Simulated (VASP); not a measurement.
Wanted: the native input for a VASP 6.6.1 run.

```yaml
Task: single point
Functional: PBE
Potentials_or_basis: VASP PAW PBE potentials, release 64 (Mn_pv, Si)
Cutoff: 400 eV
k_mesh: 8 × 8 × 1
Occupations: gaussian, width 0.1 eV
Spin: no spin polarisation
Dipole_correction: yes
Further_INCAR_settings: ALGO = Normal; EDIFF = 1e-06; NBANDS = 120; NELMDL = -8
```

The structure of MnSi lies in POSCAR:

```
MnSi
1.0
    4.4976971732      0.0000000000      0.0000000000
    0.0000000000      4.4976971732      0.0000000000
    0.0000000000      0.0000000000     27.2595630626
Mn Si
12 12
Direct
    0.1565955534      0.5879946507      0.2864239736
    0.8544709789      0.1485663027      0.3106710087
    0.3588730781      0.3742608293      0.3552849800
    0.6336449729      0.8620003026      0.3951958930
    0.1349186770      0.6345280226      0.4393734255
    0.8640562413      0.1381148841      0.4770987769
    0.3640562240      0.3618851046      0.5229012242
    0.6349187101      0.8654719562      0.5606265684
    0.1336449849      0.6379997037      0.6048041013
    0.8588730376      0.1257391654      0.6447150201
    0.3544709256      0.3514337229      0.6893289976
    0.6565955051      0.9120053583      0.7135760249
    0.3465768540      0.0845167758      0.2769032866
    0.6640565998      0.6664705449      0.3054635046
    0.1473657074      0.8646140902      0.3624154188
    0.8383750011      0.3465351930      0.3911328217
    0.3479753712      0.1561686218      0.4432868165
    0.6530910713      0.6563241579      0.4747604293
    0.1530910825      0.8436758386      0.5252395672
    0.8479753885      0.3438313669      0.5567131852
    0.3383749926      0.1534647854      0.6088671763
    0.6473657165      0.6353859273      0.6375845816
    0.1640565337      0.8335294835      0.6945365020
    0.8465767927      0.4154832116      0.7230967160
```

These files were run (other wordings do the same):

INCAR

```
ALGO = Normal
DIPOL = 0.5 0.5 0.500
EDIFF = 1E-6
ENCUT = 400
GGA = PE
GGA_COMPAT = False
IDIPOL = 3
ISIF = 2
ISMEAR = 0
LASPH = True
LCHARG = False
LDIPOL = True
LREAL = False
LWAVE = False
NBANDS = 120
NELM = 120
NELMDL = -8
PREC = Accurate
SIGMA = 0.1
```

KPOINTS

```
k-points
0
Gamma
  8 8 1
```

Potentials or basis: VASP PAW PBE potentials, release 64 (Mn_pv, Si).

Run with:

```bash
$ cat potpaw_PBE.64/Mn_pv/POTCAR potpaw_PBE.64/Si/POTCAR > POTCAR
$ mpirun -np 1 vasp_std > vasp.out
```

It gave:

```
Largest force          : 0.037 eV/Å
Band gap on the k mesh : zero (bands 102 and 103 overlap by 0.32 eV)
```

Caveat: the run has no spin polarisation.

It took 49 min on 1 thread of AMD EPYC 9R45 96-Core Processor (Zen 5), on a shared host, peak memory 0.87 GiB.
